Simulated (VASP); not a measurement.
# Mg4HO4 (a cell with a defect) in VASP: further runs, part 2 of 2

VASP 6.6.1. Earlier steps stand in the parts before.

## Step 4: Single point, LDA

INCAR

```
SYSTEM = Mg4HO4
ALGO = Normal ; EDIFF = 1E-6
ENCUT = 520 ; GGA_COMPAT = .FALSE.
ISIF = 2 ; ISMEAR = -1
LASPH = .TRUE. ; LCHARG = .FALSE.
LREAL = .FALSE. ; LWAVE = .FALSE.
NBANDS = 26 ; NELM = 120
PREC = Accurate ; SIGMA = 0.1
```

KPOINTS

```
k-points
0
G
  4 4 4
  0 0 0
```

POSCAR

```
Mg4HO4
1.0
    0.0000000000      4.2170000000      4.2170000000
    4.2170000000      0.0000000000      4.2170000000
    2.1085000000      2.1085000000      0.0000000000
Mg O H
4 4 1
Direct
    0.0000000000      0.0000000000      0.0000000000
    0.0000000000      0.5000000000      0.0000000000
    0.5000000000      0.0000000000      0.0000000000
    0.5000000000      0.5000000000      0.0000000000
    0.2500000000      0.2500000000      0.5000000000
    0.2500000000      0.7500000000      0.5000000000
    0.7500000000      0.2500000000      0.5000000000
    0.7500000000      0.7500000000      0.5000000000
    0.0442482808      0.0442482808      0.4115034385
```

Potentials or basis: VASP PAW LDA potentials, release 64 (Mg, O, H).

Launch:

```sh
> cat potpaw_LDA.64/Mg/POTCAR potpaw_LDA.64/O/POTCAR potpaw_LDA.64/H/POTCAR > POTCAR
> mpirun -np 1 vasp_std > vasp.out
```

OUTCAR:

```text
SYSTEM = Mg4HO4
   EDIFF = 1E-6
   ENCUT = 520
   ISIF = 2
   ISMEAR = -1
   LASPH = .TRUE.
   LREAL = .FALSE.
   NELM = 120
   PREC = Accurate

 ion  position               nearest neighbor table
   1  0.000  0.000  0.000-   9 1.54   9 1.54   8 2.11   6 2.11   5 2.11   6 2.11   7 2.11   7 2.11
                             2 2.98   3 2.98   2 2.98   3 2.98   2 2.98   2 2.98   4 2.98   3 2.98
   2  0.000  0.500  0.000-   5 2.11   7 2.11   8 2.11   5 2.11   6 2.11   8 2.11   4 2.98   4 2.98
                             1 2.98   1 2.98   1 2.98   1 2.98   3 2.98   4 2.98   3 2.98   4 2.98
   3  0.500  0.000  0.000-   5 2.11   6 2.11   8 2.11   5 2.11   7 2.11   8 2.11   4 2.98   4 2.98
[... 829 lines left out ...]

 VOLUME and BASIS-vectors are now :
 -----------------------------------------------------------------------------
  energy-cutoff  :      520.00
  volume of cell :       74.99
      direct lattice vectors                 reciprocal lattice vectors
     0.000000000  4.217000000  4.217000000    -0.118567702  0.118567702  0.118567702
     4.217000000  0.000000000  4.217000000     0.118567702 -0.118567702  0.118567702
     2.108500000  2.108500000  0.000000000     0.237135404  0.237135404 -0.237135404

 POSITION                                       TOTAL-FORCE (eV/Angst)
 -----------------------------------------------------------------------------------
      0.00000      0.00000      0.00000        -0.000000     -0.000000     -1.094769
      2.10850      0.00000      2.10850        -0.272907      0.272907     -0.048318
      0.00000      2.10850      2.10850         0.272907     -0.272907     -0.048318
      2.10850      2.10850      4.21700        -0.000000      0.000000     -0.187021
      2.10850      2.10850      2.10850        -0.000000     -0.000000      0.555543
      4.21700      2.10850      4.21700        -1.629850      1.629850     -0.611366
      2.10850      4.21700      4.21700         1.629850     -1.629850     -0.611366
      4.21700      4.21700      6.32550        -0.000000      0.000000      0.086492
      1.05425      1.05425      0.37319         0.000000      0.000000      1.959123
 -----------------------------------------------------------------------------------
    total drift:                               -0.000000     -0.000000     -0.000027

  FREE ENERGIE OF THE ION-ELECTRON SYSTEM (eV)
  ---------------------------------------------------
  free  energy   TOTEN  =       -52.1564970375 eV

  energy  without entropy=      -52.0979628580  energy(sigma->0) =      -52.12722995
```

OSZICAR:

```text
N       E                     dE             d eps       ncg     rms          rms(c)
DAV:   1     0.142832666202E+03    0.14283E+03   -0.16226E+04  1116   0.114E+03
DAV:   2    -0.489222878020E+02   -0.19175E+03   -0.18495E+03  1404   0.249E+02
DAV:   3    -0.581304604471E+02   -0.92082E+01   -0.91425E+01  1442   0.548E+01
DAV:   4    -0.581832395594E+02   -0.52779E-01   -0.52748E-01  1254   0.470E+00
DAV:   5    -0.581834788279E+02   -0.23927E-03   -0.23922E-03  1336   0.323E-01    0.137E+01
DAV:   6    -0.525022825733E+02    0.56812E+01   -0.18663E+01  1212   0.264E+01    0.450E+00
DAV:   7    -0.522788445757E+02    0.22344E+00   -0.43035E-01  1202   0.457E+00    0.260E+00
DAV:   8    -0.521618222718E+02    0.11702E+00   -0.21551E-01  1224   0.316E+00    0.415E-01
DAV:   9    -0.521579252717E+02    0.38970E-02   -0.36573E-02  1236   0.121E+00    0.311E-01
DAV:  10    -0.521565924508E+02    0.13328E-02   -0.28727E-03  1302   0.391E-01    0.899E-02
DAV:  11    -0.521565658947E+02    0.26556E-04   -0.11991E-03  1282   0.246E-01    0.723E-02
DAV:  12    -0.521565050759E+02    0.60819E-04   -0.11461E-04  1274   0.780E-02    0.280E-02
DAV:  13    -0.521564970896E+02    0.79863E-05   -0.37703E-05  1270   0.406E-02    0.259E-03
DAV:  14    -0.521564970375E+02    0.52144E-07   -0.75358E-07   844   0.752E-03
   1 F= -.52156497E+02 E0= -.52127230E+02  d E =-.585342E-01
```

stdout:

```text
POSCAR found type information on POSCAR MgO H
 POSCAR found :  3 types and       9 ions
 scaLAPACK will be used
 LDA part: xc-table for (Slater(with rela. corr.)+CA(PZ))
 , standard interpolation
 POSCAR, INCAR and KPOINTS ok, starting setup
 FFT: planning ... GRIDC
 FFT: planning ... GRID_SOFT
 FFT: planning ... GRID
 WAVECAR not read
 entering main loop
```

It took 76 s on 1 thread of Intel Xeon 8481C, shared host; peak memory 0.2 GiB.

What came out:

```
Free energy            : -52.1565 eV
Pressure               : 9.0 GPa
Largest force          : 2.385 eV/Å
Band gap on the k mesh : zero (an odd number of electrons rules out a gap without spin polarisation)
```

Forces in eV/Å, atoms in the order of the input:
```
Mg   0.000  0.000 -1.095
Mg  -0.273  0.273 -0.048
Mg   0.273 -0.273 -0.048
Mg   0.000  0.000 -0.187
O    0.000  0.000  0.556
O   -1.630  1.630 -0.611
O    1.630 -1.630 -0.611
O    0.000  0.000  0.086
H    0.000  0.000  1.959
```

Caveat: the k points lie up to 0.53 Å⁻¹ apart, too coarse for converged energies and pressures of a metal; an odd number of electrons without spin polarisation forces a metal; a magnetic or distorted state may lie lower.

## Step 5: Overview

```tsv
cell	gap on the mesh (eV)	pressure (GPa)	largest force (eV/Å)
as given, atomic positions A	none	5.5	1.86
as given, atomic positions B	none	4.2	1.29
as given, atomic positions C	none	9.0	2.38
```

Alike in all rows: task single point; level LDA; potentials or basis VASP PAW LDA potentials, release 64 (Mg, O, H); no spin polarisation; k mesh 4 × 4 × 4; cutoff (eV) 520; smearing fermi-dirac 0.1 eV.

Caveats: all runs use coarse meshes; an odd number of electrons without spin polarisation forces a metal; a magnetic or distorted state may lie lower.

Absolute energies hang on the potentials; compare differences alone.
